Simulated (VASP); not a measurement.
# BiTe3 (Pm-3m) in VASP: relaxation of cell and atoms with PBE

Aim: the relaxation of cell and atoms of BiTe3 with PBE.

Everything below comes from runs of VASP 6.6.1. Logs are shortened: lines on timing, memory, paths and dates and some standing lists are left out, and cuts for length are marked.

### 1 The cell of the first run

The structure is cubic, space group Pm-3m (No. 221). Conventional cell: a = 4.910 Å, b = 4.910 Å, c = 4.910 Å, α = 90.00°, β = 90.00°, γ = 90.00°. Within 4.6 Å of Bi (site symmetry m-3m) lie 12 Te at 3.47 Å. Te (site symmetry 4/mmm) has 4 Bi at 3.47 Å and 8 Te at 3.47 Å within 4.6 Å.

The cell was generated, and may not be a known phase.

### 2 Relaxation of cell and atoms, PBE

INCAR

```
PREC = Accurate
ENCUT = 600
EDIFF = 1E-7
ISMEAR = 0
SIGMA = 0.1
LREAL = False
LASPH = True
NELM = 100
ALGO = Normal
ISIF = 3
LWAVE = False
LCHARG = False
GGA = PE
IBRION = 2
NSW = 100
EDIFFG = -0.01
```

KPOINTS

```
Automatic mesh
0
Gamma
  10 10 10
```

POSCAR

```
BiTe3
1.0
    4.9098346817      0.0000000000      0.0000000000
    0.0000000000      4.9098346817      0.0000000000
    0.0000000000      0.0000000000      4.9098346817
Bi Te
1 3
Direct
    0.0000000000      0.0000000000      0.0000000000
    0.0000000000      0.5000000000      0.5000000000
    0.5000000000      0.0000000000      0.5000000000
    0.5000000000      0.5000000000      0.0000000000
```

Potentials or basis: VASP PAW PBE potentials, release 64 (Bi_d, Te).

Run with:

```
$ cat potpaw_PBE.64/Bi_d/POTCAR potpaw_PBE.64/Te/POTCAR > POTCAR
$ mpirun -np 1 vasp_std > vasp.out
```

OUTCAR:

```text
PREC = Accurate
   ENCUT = 600
   EDIFF = 1E-7
   ISMEAR = 0
   LREAL = False
   LASPH = True
   NELM = 100
   ISIF = 3
   GGA = PE
   IBRION = 2
   NSW = 100
   EDIFFG = -0.01

 ion  position               nearest neighbor table
   1  0.000  0.000  0.000-   2 3.47   3 3.47   4 3.47   2 3.47   3 3.47   2 3.47   4 3.47   2 3.47
                             3 3.47   4 3.47   3 3.47   4 3.47
   2  0.000  0.500  0.500-   1 3.47   3 3.47   4 3.47   1 3.47   4 3.47   1 3.47   3 3.47   1 3.47
                             3 3.47   4 3.47   4 3.47   3 3.47
   3  0.500  0.000  0.500-   1 3.47   2 3.47   4 3.47   1 3.47   4 3.47   2 3.47   4 3.47   4 3.47
                             1 3.47   2 3.47   1 3.47   2 3.47
   4  0.500  0.500  0.000-   1 3.47   2 3.47   3 3.47   2 3.47   3 3.47   1 3.47   3 3.47   3 3.47
                             1 3.47   2 3.47   2 3.47   1 3.47

  LATTYP: Found a simple cubic cell.
 ALAT       =     4.9098346817

  Lattice vectors:

 A1 = (   4.9098346817,   0.0000000000,   0.0000000000)
 A2 = (   0.0000000000,   4.9098346817,   0.0000000000)
 A3 = (   0.0000000000,   0.0000000000,   4.9098346817)

Analysis of symmetry for initial positions (statically):
=====================================================================
 Subroutine PRICEL returns:
 Original cell was already a primitive cell.

 Routine SETGRP: Setting up the symmetry group for a
 simple cubic supercell.

 Subroutine GETGRP returns: Found 48 space group operations
 (whereof 48 operations were pure point group operations)
 out of a pool of 48 trial point group operations.

The static configuration has the point symmetry O_h .

Analysis of symmetry for dynamics (positions and initial velocities):
=====================================================================
 Subroutine PRICEL returns:
 Original cell was already a primitive cell.

 Routine SETGRP: Setting up the symmetry group for a
 simple cubic supercell.

 Subroutine GETGRP returns: Found 48 space group operations
 (whereof 48 operations were pure point group operations)
 out of a pool of 48 trial point group operations.

The dynamic configuration has the point symmetry O_h .

 Subroutine INISYM returns: Found 48 space group operations
 (whereof 48 operations are pure point group operations),
 and found     1 'primitive' translations

----------------------------------------------------------------------------------------

                                     Primitive cell

  volume of cell :     118.3588

  direct lattice vectors                    reciprocal lattice vectors
     4.909834682  0.000000000  0.000000000     0.203672845  0.000000000  0.000000000
     0.000000000  4.909834682  0.000000000     0.000000000  0.203672845  0.000000000
     0.000000000  0.000000000  4.909834682     0.000000000  0.000000000  0.203672845

  length of vectors
     4.909834682  4.909834682  4.909834682     0.203672845  0.203672845  0.203672845

  position of ions in fractional coordinates (direct lattice)
     0.000000000  0.000000000  0.000000000
     0.000000000  0.500000000  0.500000000
     0.500000000  0.000000000  0.500000000
     0.500000000  0.500000000  0.000000000

  ion indices of the primitive-cell ions
   primitive index   ion index
                 1           1
                 2           2
                 3           3
                 4           4

----------------------------------------------------------------------------------------

 KPOINTS: Automatic mesh

Automatic generation of k-mesh.
 Grid dimensions read from file:
 generate k-points for:   10   10   10

 Generating k-lattice:

  Cartesian coordinates                     Fractional coordinates (reciprocal lattice)
     0.020367285  0.000000000  0.000000000     0.100000000  0.000000000  0.000000000
     0.000000000  0.020367285  0.000000000     0.000000000  0.100000000  0.000000000
     0.000000000  0.000000000  0.020367285     0.000000000  0.000000000  0.100000000

  Length of vectors
     0.020367285  0.020367285  0.020367285

  Shift w.r.t. Gamma in fractional coordinates (k-lattice)
     0.000000000  0.000000000  0.000000000

 Subroutine IBZKPT returns following result:
 ===========================================

 Found     56 irreducible k-points:

 Following reciprocal coordinates:
            Coordinates               Weight
  0.000000  0.000000  0.000000      1.000000
  0.100000  0.000000  0.000000      6.000000
  0.200000  0.000000  0.000000      6.000000
  0.300000  0.000000  0.000000      6.000000
  0.400000  0.000000  0.000000      6.000000
  0.500000  0.000000  0.000000      3.000000
[... 16 lines left out ...]
  0.200000  0.100000  0.100000     24.000000
  0.300000  0.100000  0.100000     24.000000
 [... further k-points ...]
   k-points           NKPTS =     56   k-points in BZ     NKDIM =     56   number of bands    NBANDS=     20
   number of dos      NEDOS =    301   number of ions     NIONS =      4
   total plane-waves  NPLWV =  64000
   dimension x,y,z NGX =    40 NGY =   40 NGZ =   40
   dimension x,y,z NGXF=    80 NGYF=   80 NGZF=   80
   ions per type =               1   3
   NGX,Y,Z   is equivalent  to a cutoff of  13.54, 13.54, 13.54 a.u.
   NGXF,Y,Z  is equivalent  to a cutoff of  27.09, 27.09, 27.09 a.u.
 SYSTEM =  unknown system
   PREC   = accura    normal or accurate (medium, high low for compatibility)
   ISTART =      0    job   : 0-new  1-cont  2-samecut
   ICHARG =      2    charge: 1-file 2-atom 10-const
   ISPIN  =      1    spin polarized calculation?
   LNONCOLLINEAR =      F non collinear calculations
   LSORBIT =      F    spin-orbit coupling
   LASPH  =      T    aspherical Exc in radial PAW
   ENCUT  =  600.0 eV  44.10 Ry    6.64 a.u.   9.81  9.81  9.81*2*pi/ulx,y,z
   NELM   =    100;   NELMIN=  2; NELMDL= -5     # of ELM steps
   EDIFF  = 0.1E-06   stopping-criterion for ELM
   LREAL  =      F    real-space projection
   EDIFFG = -.1E-01   stopping-criterion for IOM
   NSW    =    100    number of steps for IOM
   IBRION =      2    ionic relax: 0-MD 1-quasi-New 2-CG
   NFREE  =      1    steps in history (QN), initial steepest desc. (CG)
   ISIF   =      3    stress and relaxation
   ISYM   =      2    0-nonsym 1-usesym 2-fastsym
   POTIM  = 0.5000    time-step for ionic-motion
   TEBEG  =    0.0;   TEEND  =   0.0 temperature during run
   PSTRESS=    0.0 pullay stress
   NELECT =      33.0000    total number of electrons
   NUPDOWN=      -1.0000    fix difference up-down
   EMIN   =  10.00;   EMAX   =-10.00  energy-range for DOS
   EFERMI =   0.00;   METHOD = LEGACY
   ISMEAR =     0;   SIGMA  =   0.10  broadening in eV -4-tet -1-fermi 0-gaus
   EFERMI_NEDOS =   21; number of points for ismear=-14 and -15
   IALGO  =     38    algorithm
   IMIX   =      4    mixing-type and parameters
     AMIX     =   0.40;   BMIX     =  1.00
     AMIX_MAG =   1.60;   BMIX_MAG =  1.00
  volume/ion in A,a.u.               =      29.59       199.68
  Fermi-wavevector in a.u.,A,eV,Ry     =   1.069496  2.021055 15.562647  1.143822
  Thomas-Fermi vector in A             =   2.205177
   LORBIT       =      0    0 simple, 1 ext, 2 COOP (PROOUT), +10 PAW based schemes
   GGA     = PE    functional components
   LHFCALC =     F    Hartree Fock is set to
   AEXX    =    0.0000 exact exchange contribution
   IVDW    =     0    specifies the selected vdW correction
   LEPSILON=     F    determine dielectric tensor
   LRPA    =     F    only Hartree local field effects (RPA)
 conjugate gradient relaxation of ions
 non-spin polarized calculation
 Gauss-broadening in eV      SIGMA  =   0.10
  energy-cutoff  :      600.00
  volume of cell :      118.36
 maximum number of plane-waves:      3975
 NGX is ok and might be reduce to    40

--------------------------------------- Ionic step        1  -------------------------------------------

 number of electron      32.9999990 magnetization

 Free energy of the ion-electron system (eV)
  ---------------------------------------------------
  ext. energy  EPLUGINS =         0.00000000
  ---------------------------------------------------
  free energy    TOTEN  =       -12.05149011 eV

  energy without entropy =      -12.02759938  energy(sigma->0) =      -12.03954475

------------------------ aborting loop because EDIFF is reached ----------------------------------------

  FORCE on cell =-STRESS in cart. coord.  units (eV):
  Direction    XX          YY          ZZ          XY          YZ          ZX
  --------------------------------------------------------------------------------------
  -------------------------------------------------------------------------------------
  Total       -0.3179563     -0.3179563     -0.3179563     -0.0000000     -0.0000000     -0.0000000
  in kB       -4.3040507     -4.3040507     -4.3040507     -0.0000000     -0.0000000     -0.0000000
  external PRESSURE =      -4.3040507 kB  Pullay stress =       0.0000000 kB

 VOLUME and BASIS-vectors are now :
 -----------------------------------------------------------------------------
  energy-cutoff  :      600.00
  volume of cell :      118.36
      direct lattice vectors                 reciprocal lattice vectors
     4.909834682  0.000000000  0.000000000     0.203672845  0.000000000  0.000000000
     0.000000000  4.909834682  0.000000000     0.000000000  0.203672845  0.000000000
     0.000000000  0.000000000  4.909834682     0.000000000  0.000000000  0.203672845
[... 39 lines left out ...]
 POSITION                                       TOTAL-FORCE (eV/Angst)
 -----------------------------------------------------------------------------------
      0.00000      0.00000      0.00000         0.000000      0.000000      0.000000
     -0.00000      2.44550      2.44550        -0.000000     -0.000000      0.000000
      2.44550     -0.00000      2.44550        -0.000000     -0.000000      0.000000
      2.44550      2.44550     -0.00000        -0.000000     -0.000000      0.000000
 -----------------------------------------------------------------------------------
    total drift:                               -0.000000     -0.000000     -0.000000

  FREE ENERGIE OF THE ION-ELECTRON SYSTEM (eV)
  ---------------------------------------------------
  free  energy   TOTEN  =       -12.0526491204 eV

  energy  without entropy=      -12.0287699040  energy(sigma->0) =      -12.04070951

--------------------------------------- Ionic step        3  -------------------------------------------

 number of electron      32.9999992 magnetization

 Free energy of the ion-electron system (eV)
  ---------------------------------------------------
  ext. energy  EPLUGINS =         0.00000000
  ---------------------------------------------------
  free energy    TOTEN  =       -12.05283711 eV

  energy without entropy =      -12.02895887  energy(sigma->0) =      -12.04089799

 E-fermi :   7.7672     XC(G=0): -10.1036

 val. band max:        7.7417768232   @ k =   0.5000   0.4000   0.2000
 cond. band min:       7.7673828792   @ k =   0.2000   0.2000   0.0000
 fundamental gap:      0.0256060560
 Fermi energy:         7.7672142948

 k-point     1 :       0.0000    0.0000    0.0000
  band No.  band energies     occupation
      1     -15.4408      2.00000
      2     -15.4408      2.00000
      3     -15.4379      2.00000
      4     -15.4379      2.00000
      5     -15.4379      2.00000
      6      -5.9561      2.00000
[... 12 lines left out ...]
     19      11.3567      0.00000
     20      11.3567      0.00000
[... 507 lines left out ...]
 k-point    24 :       0.3000    0.1000    0.1000
  band No.  band energies     occupation
      1     -15.4399      2.00000
      2     -15.4393      2.00000
      3     -15.4393      2.00000
      4     -15.4383      2.00000
      5     -15.4380      2.00000
      6      -5.3399      2.00000
[... 12 lines left out ...]
     19       8.2962      0.00000
     20      10.1755      0.00000

 [... further k-points ...]

------------------------ aborting loop because EDIFF is reached ----------------------------------------

  FORCE on cell =-STRESS in cart. coord.  units (eV):
  Direction    XX          YY          ZZ          XY          YZ          ZX
  --------------------------------------------------------------------------------------
  -------------------------------------------------------------------------------------
  Total        0.0008329      0.0008329      0.0008329     -0.0000000      0.0000000     -0.0000000
  in kB        0.0113695      0.0113695      0.0113695     -0.0000000      0.0000000     -0.0000000
  external PRESSURE =       0.0113695 kB  Pullay stress =       0.0000000 kB

 VOLUME and BASIS-vectors are now :
 -----------------------------------------------------------------------------
  energy-cutoff  :      600.00
  volume of cell :      117.37
      direct lattice vectors                 reciprocal lattice vectors
     4.896089732 -0.000000000 -0.000000000     0.204244623  0.000000000  0.000000000
    -0.000000000  4.896089732 -0.000000000     0.000000000  0.204244623  0.000000000
    -0.000000000 -0.000000000  4.896089732     0.000000000  0.000000000  0.204244623

 POSITION                                       TOTAL-FORCE (eV/Angst)
 -----------------------------------------------------------------------------------
      0.00000      0.00000      0.00000         0.000000      0.000000      0.000000
     -0.00000      2.44804      2.44804        -0.000000     -0.000000      0.000000
      2.44804     -0.00000      2.44804        -0.000000     -0.000000      0.000000
      2.44804      2.44804     -0.00000        -0.000000      0.000000     -0.000000
 -----------------------------------------------------------------------------------
    total drift:                                0.000000     -0.000000     -0.000000

  FREE ENERGIE OF THE ION-ELECTRON SYSTEM (eV)
  ---------------------------------------------------
  free  energy   TOTEN  =       -12.0528371073 eV

  energy  without entropy=      -12.0289588747  energy(sigma->0) =      -12.04089799

 reached required accuracy - stopping structural energy minimisation
```

Wall time 4.9 min (1 thread of Intel Xeon 8481C, shared host); peak memory 0.36 GiB.

What came out:

```
Free energy                           : -12.0528 eV
Relaxed volume                        : 29.34 Å³/atom
Relaxed cell                          : a = 4.896 Å, b = 4.896 Å, c = 4.896 Å, α = 90.00°, β = 90.00°, γ = 90.00°
Space group after relaxing (to 0.1 Å) : Pm-3m (No. 221)
Energy gained by relaxing             : 0.3 meV/atom
Ionic steps                           : 3
Pressure after relaxing               : 0.0 GPa
Band gap on the k mesh                : zero (an odd number of electrons rules out a gap without spin polarisation)
```

Step by step:
```tsv
step	energy change (eV)	largest force (eV/Å)	pressure (GPa)	volume (Å³)
1	0.0000	0.0000	-0.43	118.36
2	-0.0012	0.0000	0.17	117.00
3	-0.0013	0.0000	0.00	117.37
```

Final structure:
```
CELL_PARAMETERS angstrom
4.89609 0.00000 0.00000
0.00000 4.89609 0.00000
0.00000 0.00000 4.89609
ATOMIC_POSITIONS crystal
Bi 0.00000 0.00000 0.00000
Te 0.00000 0.50000 0.50000
Te 0.50000 0.00000 0.50000
Te 0.50000 0.50000 0.00000
```

Caveat: spin-orbit coupling is left out, which moves the levels of the heavy elements; an odd number of electrons without spin polarisation forces a metal; a magnetic or distorted state may lie lower.

The gap in the log of VASP goes by the Fermi energy; the results here count the filled bands.